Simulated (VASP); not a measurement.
# CoSi2 (Fm-3m) in VASP: further runs, part 2 of 2

VASP 6.6.1.

### Step 3. Electric field gradients, PBEsol, collinear spin, ferromagnetic start (12.35 Å³/atom)

Contents of INCAR:

```
SYSTEM = CoSi2
PREC     = Accurate       ! precision mode
ENCUT    = 520            ! plane-wave cutoff, eV
EDIFF    = 1E-8           ! SCF threshold, eV
ISMEAR   = -1             ! smearing method
SIGMA    = 0.05           ! smearing width, eV
LREAL    = .FALSE.        ! projectors in reciprocal space
LASPH    = .TRUE.         ! aspherical terms in the spheres
NELM     = 150            ! most SCF steps
ALGO     = Normal         ! electronic algorithm
ISIF     = 2              ! what is computed and relaxed
LWAVE    = .FALSE.        ! write WAVECAR
LCHARG   = .FALSE.        ! write CHGCAR
ISPIN    = 2              ! spin polarisation
MAGMOM   = 2 0 0          ! initial moments
LORBIT   = 11             ! projections on sites
LMAXMIX  = 4              ! l up to which the mixer works
GGA      = PS             ! functional
LEFG     = .TRUE.       
NBANDS   = 20             ! bands
```

Contents of KPOINTS:

```
Automatic mesh
0
G
  11 11 11
  0 0 0
```

Contents of POSCAR:

```
CoSi2
1.0
    0.0000000000      2.6462455558      2.6462455558
    2.6462455558      0.0000000000      2.6462455558
    2.6462455558      2.6462455558      0.0000000000
Co Si
1 2
Direct
    0.0000000000      0.0000000000      0.0000000000
    0.2500000000      0.2500000000      0.2500000000
    0.7500000000      0.7500000000      0.7500000000
```

Potentials or basis: VASP PAW PBE potentials, release 64 (Co, Si).

Run with:

```console
$ cat potpaw_PBE.64/Co/POTCAR potpaw_PBE.64/Si/POTCAR > POTCAR
$ mpirun -np 1 vasp_std > vasp.out
```

OUTCAR:

```text
SYSTEM = CoSi2
   PREC = Accurate
   ENCUT = 520
   EDIFF = 1E-8
   ISMEAR = -1
   LREAL = .FALSE.
   LASPH = .TRUE.
   NELM = 150
   ISIF = 2
   ISPIN = 2
   LORBIT = 11
   GGA = PS

 ion  position               nearest neighbor table
   1  0.000  0.000  0.000-   3 2.29   3 2.29   3 2.29   2 2.29   3 2.29   2 2.29   2 2.29   2 2.29

   2  0.250  0.250  0.250-   1 2.29   1 2.29   1 2.29   1 2.29   3 2.65   3 2.65   3 2.65   3 2.65
                             3 2.65   3 2.65
   3  0.750  0.750  0.750-   1 2.29   1 2.29   1 2.29   1 2.29   2 2.65   2 2.65   2 2.65   2 2.65
                             2 2.65   2 2.65

  LATTYP: Found a face centered cubic cell.
 ALAT       =     5.2924911116

  Lattice vectors:
[... 1360 lines left out ...]
 ion       V_xx      V_yy      V_zz     asymmetry (V_yy - V_xx)/ V_zz
----------------------------------------------------------------------
   1       0.002     0.002    -0.004       0.000
   2       0.000     0.000    -0.000       0.000
   3       0.000     0.000    -0.000       0.000
----------------------------------------------------------------------

           NMR quadrupolar parameters

 Cq : quadrupolar parameter    Cq=e*Q*V_zz/h
 eta: asymmetry parameters     (V_yy - V_xx)/ V_zz
 Q  : nuclear electric quadrupole moment in mb (millibarn)
----------------------------------------------------------------------
 ion       Cq(MHz)       eta       Q (mb)
----------------------------------------------------------------------
   1      -0.000       0.000       1.000
   2      -0.000       0.000       1.000
   3      -0.000       0.000       1.000
----------------------------------------------------------------------

 total charge

# of ion       s       p       d       tot
------------------------------------------
    1        0.562   0.766   7.640   8.967
    2        0.716   0.895   0.000   1.611
    3        0.716   0.895   0.000   1.611
--------------------------------------------------
tot          1.994   2.556   7.640  12.190

 magnetization (x)

# of ion       s       p       d       tot
------------------------------------------
    1       -0.000  -0.000  -0.000  -0.000
    2       -0.000  -0.000   0.000  -0.000
    3       -0.000  -0.000   0.000  -0.000
--------------------------------------------------
tot         -0.000  -0.000  -0.000  -0.000
```

stdout:

```text
POSCAR found type information on POSCAR CoSi
 POSCAR found :  2 types and       3 ions
 scaLAPACK will be used
 -----------------------------------------------------------------------------
|                                                                             |
|                                                                             |
|     You enforced a specific xc type in the INCAR file but a different       |
|     I HOPE YOU KNOW WHAT YOU ARE DOING!                                     |
|                                                                             |
 -----------------------------------------------------------------------------

 LDA part: xc-table for (Slater+PW92), standard interpolation
 POSCAR, INCAR and KPOINTS ok, starting setup
 FFT: planning ... GRIDC
 FFT: planning ... GRID_SOFT
 FFT: planning ... GRID
 WAVECAR not read
 entering main loop
ion   1

ion   2

ion   3
```

Wall time 66 s (1 thread of AMD EPYC 9R45 (Zen 5), shared host); peak memory 0.18 GiB.

Results:

```yaml
Free_energy: -20.9845 eV
Pressure: 2.3 GPa
Net_moment: 0.00 μB per cell
Largest_electric_field_gradient_by_atom: under 0.05 V/Å² on every atom
Valence_electrons_inside_the_program's_atomic_spheres: Co 8.97; Si 1.61
```

Caveat: the moments typed at the start vanished in this run; the PAW data sets were made with another functional, which shifts forces and pressure a little.

### Step 4. Electric field gradients, PBEsol, collinear spin, ferromagnetic start (12.74 Å³/atom)

This run uses another cell than the first one, of 12.74 Å³/atom.

Contents of INCAR:

```
ALGO = Normal
EDIFF = 1E-8
ENCUT = 520
GGA = PS
ISIF = 2
ISMEAR = -1
ISPIN = 2
LASPH = True
LCHARG = False
LEFG = True
LMAXMIX = 4
LORBIT = 11
LREAL = False
LWAVE = False
MAGMOM = 2 0 0
NBANDS = 20
NELM = 150
PREC = Accurate
SIGMA = 0.05
```

Contents of KPOINTS:

```
k-points
0
Gamma
  11 11 11
```

Contents of POSCAR:

```
CoSi2
1.0
    0.0000000000      2.6735283611      2.6735283611
    2.6735283611      0.0000000000      2.6735283611
    2.6735283611      2.6735283611      0.0000000000
Co Si
1 2
Direct
    0.0000000000      0.0000000000      0.0000000000
    0.2500000000      0.2500000000      0.2500000000
    0.7500000000      0.7500000000      0.7500000000
```

Potentials or basis: VASP PAW PBE potentials, release 64 (Co, Si).

Run with:

```console
$ cat potpaw_PBE.64/Co/POTCAR potpaw_PBE.64/Si/POTCAR > POTCAR
$ mpirun -np 1 vasp_std > vasp.out
```

OUTCAR:

```text
EDIFF = 1E-8
   ENCUT = 520
   GGA = PS
   ISIF = 2
   ISMEAR = -1
   ISPIN = 2
   LASPH = True
   LORBIT = 11
   LREAL = False
   NELM = 150
   PREC = Accurate

 ion  position               nearest neighbor table
   1  0.000  0.000  0.000-   3 2.32   3 2.32   3 2.32   2 2.32   2 2.32   2 2.32   3 2.32   2 2.32

   2  0.250  0.250  0.250-   1 2.32   1 2.32   1 2.32   1 2.32   3 2.67   3 2.67   3 2.67   3 2.67
                             3 2.67   3 2.67
   3  0.750  0.750  0.750-   1 2.32   1 2.32   1 2.32   1 2.32   2 2.67   2 2.67   2 2.67   2 2.67
                             2 2.67   2 2.67

  LATTYP: Found a face centered cubic cell.
[... 1363 lines left out ...]
 ion       V_xx      V_yy      V_zz     asymmetry (V_yy - V_xx)/ V_zz
----------------------------------------------------------------------
   1       0.002     0.002    -0.003       0.000
   2       0.000     0.000    -0.000       0.000
   3       0.000     0.000    -0.000       0.000
----------------------------------------------------------------------

           NMR quadrupolar parameters

 Cq : quadrupolar parameter    Cq=e*Q*V_zz/h
 eta: asymmetry parameters     (V_yy - V_xx)/ V_zz
 Q  : nuclear electric quadrupole moment in mb (millibarn)
----------------------------------------------------------------------
 ion       Cq(MHz)       eta       Q (mb)
----------------------------------------------------------------------
   1      -0.000       0.000       1.000
   2      -0.000       0.000       1.000
   3      -0.000       0.000       1.000
----------------------------------------------------------------------

 total charge

# of ion       s       p       d       tot
------------------------------------------
    1        0.545   0.728   7.606   8.880
    2        0.716   0.874   0.000   1.591
    3        0.716   0.874   0.000   1.591
--------------------------------------------------
tot          1.978   2.477   7.606  12.061

 magnetization (x)

# of ion       s       p       d       tot
------------------------------------------
    1       -0.000  -0.000  -0.000  -0.000
    2        0.000   0.000   0.000   0.000
    3        0.000   0.000   0.000   0.000
--------------------------------------------------
tot         -0.000  -0.000  -0.000  -0.000
```

Wall time 61 s (1 thread of AMD EPYC 9R45 (Zen 5), shared host); peak memory 0.18 GiB.

Results:

```
Free energy                                           : -20.9794 eV
Pressure                                              : -3.6 GPa
Net moment                                            : 0.00 μB per cell
Largest electric field gradient by atom               : under 0.05 V/Å² on every atom
Valence electrons inside the program's atomic spheres : Co 8.88; Si 1.59
```

Levels at points of the mesh, in eV from the Fermi level:
Spin up:
```
           k point  band 7  band 8  band 9  band 10  band 11  band 12
(0.00, 0.00, 0.00)    0.84    3.43    3.43     3.43     3.45     3.45
```
Spin down:
```csv
k point,band 6,band 7,band 8,band 9,band 10,band 11,band 12,band 13
"(0.00, 0.00, 0.00)",-1.92,0.84,3.43,3.43,3.43,3.45,3.45,3.45
```

Caveat: the cell stands under tension; the moments typed at the start vanished in this run; the PAW data sets were made with another functional, which shifts forces and pressure a little.
